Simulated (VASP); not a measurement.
# Mg2P2O7 in VASP: a series of runs, part 2 of 2

VASP 6.6.1.

### 4 Single point, PBE

This run uses another cell than the first one, of 14.33 Å³/atom.

File INCAR:

```
SYSTEM = Mg2P2O7
PREC = Accurate ; ENCUT = 520
EDIFF = 1E-6 ; ISMEAR = 1
SIGMA = 0.15 ; LREAL = .FALSE.
LASPH = .TRUE. ; NELM = 120
ALGO = Normal ; ISIF = 2
LWAVE = .FALSE. ; LCHARG = .FALSE.
GGA = PE ; NBANDS = 39
GGA_COMPAT = .FALSE.
```

File KPOINTS:

```
Automatic mesh
0
G
  3 3 3
  0 0 0
```

File POSCAR:

```
Mg2P2O7
1.0
    5.0535310000     -0.2862740000      0.3571410000
    0.0774740000      5.4827390000     -0.5402910000
   -0.2868450000      0.2125010000      5.6465690000
O Mg P
7 2 2
Direct
    0.3086282821      0.4783726141      0.9412052885
    0.6213473863      0.9862773260      1.0436442264
    0.1949494715      1.0842298304      0.9855002516
    0.6914745468      0.4418865703      0.5959099102
    0.2556423143      0.3162938819      0.3672921354
    0.6728238191      0.4662571745      1.2180440164
    0.6291294975      0.7056202077      0.5818983722
    0.9417427857      0.1840862811      0.2450879819
    0.3910555855      0.1721079781      0.6803305527
    0.5033085964      0.7217767526      0.1946749164
    0.4193234629      0.2117625535      0.1544255991
```

Potentials or basis: VASP PAW PBE potentials, release 64 (O, Mg, P).

The run is started by

```console
> cat potpaw_PBE.64/O/POTCAR potpaw_PBE.64/Mg/POTCAR potpaw_PBE.64/P/POTCAR > POTCAR
> mpirun -np 1 vasp_std > vasp.out
```

OUTCAR:

```text
SYSTEM = Mg2P2O7
   PREC = Accurate
   ENCUT = 520
   EDIFF = 1E-6
   ISMEAR = 1
   LREAL = .FALSE.
   LASPH = .TRUE.
   NELM = 120
   ISIF = 2
   GGA = PE

 ion  position               nearest neighbor table
   1  0.309  0.478  0.941-  11 2.06  10 2.13   9 2.22
   2  0.621  0.986  0.044-  11 1.73  10 1.81   8 2.21   9 2.66
   3  0.195  0.084  0.986-  11 1.61   8 2.00   9 2.05
   4  0.691  0.442  0.596-   7 1.51   9 2.14   8 2.70
   5  0.256  0.316  0.367-  11 1.55   8 1.85   9 2.12
   6  0.673  0.466  0.218-  10 1.70  11 1.88   8 2.13
   7  0.629  0.706  0.582-   4 1.51  10 2.30
   8  0.942  0.184  0.245-   5 1.85   3 2.00   6 2.13   2 2.21  11 2.47   4 2.70  11 2.72  10 3.30
                             9 3.39
   9  0.391  0.172  0.680-   3 2.05   5 2.12   4 2.14   1 2.22   2 2.66  11 2.68  11 3.00   8 3.39

  10  0.503  0.722  0.195-   6 1.70   2 1.81   1 2.13   7 2.30  11 2.78  11 2.82   8 3.30
  11  0.419  0.212  0.154-   5 1.55   3 1.61   2 1.73   6 1.88   1 2.06   8 2.47   9 2.68   8 2.72
                            10 2.78  10 2.82   9 3.00

  LATTYP: Found a triclinic cell.
 ALAT       =     5.6578421859
 B/A-ratio  =     1.3524656088
 C/A-ratio  =     1.7289273238
 COS(alpha) =     0.0105278646
 COS(beta)  =     0.6220130346
 COS(gamma) =     0.6953212924

  Lattice vectors:

 A1 = (   0.2868450000,  -0.2125010000,  -5.6465690000)
 A2 = (   0.2093710000,  -5.6952400000,  -5.1062780000)
 A3 = (  -4.6892120000,   5.5565120000,  -6.5440010000)

Analysis of symmetry for initial positions (statically):
=====================================================================
 Subroutine PRICEL returns:
 Original cell was already a primitive cell.

 Routine SETGRP: Setting up the symmetry group for a
 triclinic supercell.

 Subroutine GETGRP returns: Found  1 space group operations
 (whereof  1 operations were pure point group operations)
 out of a pool of  2 trial point group operations.

The static configuration has the point symmetry C_1 .

[... 147 lines left out ...]
   IVDW    =     0    specifies the selected vdW correction
   LEPSILON=     F    determine dielectric tensor
   LRPA    =     F    only Hartree local field effects (RPA)
 non-spin polarized calculation
 Methfessel and Paxton  Order N= 1 SIGMA  =   0.15
  energy-cutoff  :      520.00
  volume of cell :      157.68
 maximum number of plane-waves:      4255
 NGX is ok and might be reduce to    40

 number of electron      55.9999988 magnetization

 Free energy of the ion-electron system (eV)
  ---------------------------------------------------
  ext. energy  EPLUGINS =         0.00000000
  ---------------------------------------------------
  free energy    TOTEN  =       -58.38880132 eV

  energy without entropy =      -58.39953119  energy(sigma->0) =      -58.39237794

 E-fermi :   2.7750     XC(G=0):  -8.7493

 val. band max:        2.6841111799   @ k =  -0.3333   0.3333   0.3333
 cond. band min:       2.9187991914   @ k =   0.0000   0.3333   0.3333
 fundamental gap:      0.2346880114
 Fermi energy:         2.7750451120

 k-point     1 :       0.0000    0.0000    0.0000
  band No.  band energies     occupation
      1     -20.6268      2.00000
      2     -19.1506      2.00000
      3     -18.3284      2.00000
      4     -17.3710      2.00000
      5     -17.2234      2.00000
      6     -14.3341      2.00000
[... 577 lines left out ...]
     38       9.3878      0.00000
     39       9.9796      0.00000

------------------------ aborting loop because EDIFF is reached ----------------------------------------

  FORCE on cell =-STRESS in cart. coord.  units (eV):
  Direction    XX          YY          ZZ          XY          YZ          ZX
  --------------------------------------------------------------------------------------
  -------------------------------------------------------------------------------------
  Total       12.5339968    -18.7175318      3.1038191      3.0819623      0.0655794     -2.2059840
  in kB      127.3578616   -190.1887221     31.5378863     31.3157991      0.6663521    -22.4149890
  external PRESSURE =     -10.4309914 kB  Pullay stress =       0.0000000 kB

 VOLUME and BASIS-vectors are now :
 -----------------------------------------------------------------------------
  energy-cutoff  :      520.00
  volume of cell :      157.68
      direct lattice vectors                 reciprocal lattice vectors
     5.053531000 -0.286274000  0.357141000     0.197067697 -0.001791501  0.010078435
     0.077474000  5.482739000 -0.540291000     0.010732923  0.181619110 -0.006289759
    -0.286845000  0.212501000  5.646569000    -0.011437397  0.017491505  0.175859407

 POSITION                                       TOTAL-FORCE (eV/Angst)
 -----------------------------------------------------------------------------------
      1.32674      2.73445      5.16634         1.884302      0.691412      2.898111
      3.20389      5.23890     -0.06453         2.496966      1.283512      0.893177
      0.70902      0.61542      5.58881        -0.928830     -1.678135      0.918646
      3.35769      2.35143      3.37305         0.650648      1.016724      2.148374
      1.21104      1.73902      1.99435        -0.529191     -1.429986      2.865602
      3.37371      2.41009      1.21958         0.587462     -0.925840     -3.275914
      3.06708      3.81228      3.12918         0.124018     -1.840684     -0.673793
      4.70309      0.79178      1.62078        -2.274822      0.689686     -1.190200
      1.79440      0.97624      3.88821         0.110418      1.819908      0.177472
      2.54356      3.85460      0.88903        -1.671342     -3.676318      0.304514
      2.09117      1.07381      0.90732        -0.449629      4.049720     -5.065989
 -----------------------------------------------------------------------------------
    total drift:                                0.000672      0.001116     -0.000339

  FREE ENERGIE OF THE ION-ELECTRON SYSTEM (eV)
  ---------------------------------------------------
  free  energy   TOTEN  =       -58.3888013168 eV

  energy  without entropy=      -58.3995311864  energy(sigma->0) =      -58.39237794
```

OSZICAR:

```text
N       E                     dE             d eps       ncg     rms          rms(c)
DAV:   1     0.345380962417E+03    0.34538E+03   -0.28036E+04  1092   0.130E+03
DAV:   2    -0.384713395562E+02   -0.38385E+03   -0.37092E+03  1353   0.287E+02
DAV:   3    -0.691211386900E+02   -0.30650E+02   -0.30307E+02  1344   0.866E+01
[... 10 lines left out ...]
DAV:  14    -0.583886623910E+02   -0.84711E-04   -0.32292E-03  1264   0.187E-01    0.509E-02
DAV:  15    -0.583887728182E+02   -0.11043E-03   -0.44441E-04  1290   0.765E-02    0.261E-02
DAV:  16    -0.583887924035E+02   -0.19585E-04   -0.88132E-05  1347   0.336E-02    0.867E-03
DAV:  17    -0.583887992053E+02   -0.68018E-05   -0.12080E-05  1290   0.155E-02    0.529E-03
DAV:  18    -0.583888010892E+02   -0.18839E-05   -0.27594E-06  1075   0.765E-03    0.278E-03
DAV:  19    -0.583888013168E+02   -0.22764E-06   -0.59636E-07   995   0.401E-03
   1 F= -.58388801E+02 E0= -.58392378E+02  d E =0.107299E-01
```

stdout:

```text
POSCAR found type information on POSCAR O MgP
 POSCAR found :  3 types and      11 ions
 scaLAPACK will be used
 LDA part: xc-table for (Slater+PW92), standard interpolation
 POSCAR, INCAR and KPOINTS ok, starting setup
 FFT: planning ... GRIDC
 FFT: planning ... GRID_SOFT
 FFT: planning ... GRID
 WAVECAR not read
 entering main loop
```

Wall time 1.9 min (1 thread of Intel Xeon (Emerald Rapids), shared host); peak memory 0.28 GiB.

What came out:

| Item | Value |
| --- | --- |
| Free energy | -58.3888 eV |
| Pressure | -1.0 GPa |
| Largest force | 6.501 eV/Å |
| Band gap on the k mesh | 0.23 eV (least direct gap 0.30 eV) |

Forces in eV/Å, atoms in the order of the input:
```
O    1.884  0.691  2.898
O    2.497  1.284  0.893
O   -0.929 -1.678  0.919
O    0.651  1.017  2.148
O   -0.529 -1.430  2.866
O    0.587 -0.926 -3.276
O    0.124 -1.841 -0.674
Mg  -2.275  0.690 -1.190
Mg   0.110  1.820  0.177
P   -1.671 -3.676  0.305
P   -0.450  4.050 -5.066
```

Stress tensor (GPa, compression positive):
```
 12.74   3.13  -2.24
  3.13 -19.02   0.07
 -2.24   0.07   3.15
```

Caveat: semilocal functionals underestimate gaps, and a narrow one can read as zero.

### 5 Overview

```tsv
cell	gap on the mesh (eV)	pressure (GPa)	largest force (eV/Å)
a = 4.661, b = 5.061, c = 5.197 Å, angles 93.5, 89.0, 92.8°, 11 atoms, atomic positions A	none	-1.1	4.85
a = 4.739, b = 5.145, c = 5.284 Å, angles 93.5, 89.0, 92.8°, 11 atoms, atomic positions B	0.10	17.0	15.98
a = 5.074, b = 5.510, c = 5.658 Å, angles 93.5, 89.0, 92.8°, 11 atoms, atomic positions C	0.23	-1.0	6.50
```

Alike in all rows: task single point; level PBE; potentials or basis VASP PAW PBE potentials, release 64 (O, Mg, P); no spin polarisation; k mesh 3 × 3 × 3; cutoff (eV) 520; smearing methfessel-paxton 0.15 eV.

Caveats: some runs use coarse meshes; semilocal functionals underestimate gaps, and a narrow one can read as zero (at least some runs).

Absolute energies hang on the potentials; compare differences alone.

The gap in the log of VASP goes by the Fermi energy; the results here count the filled bands.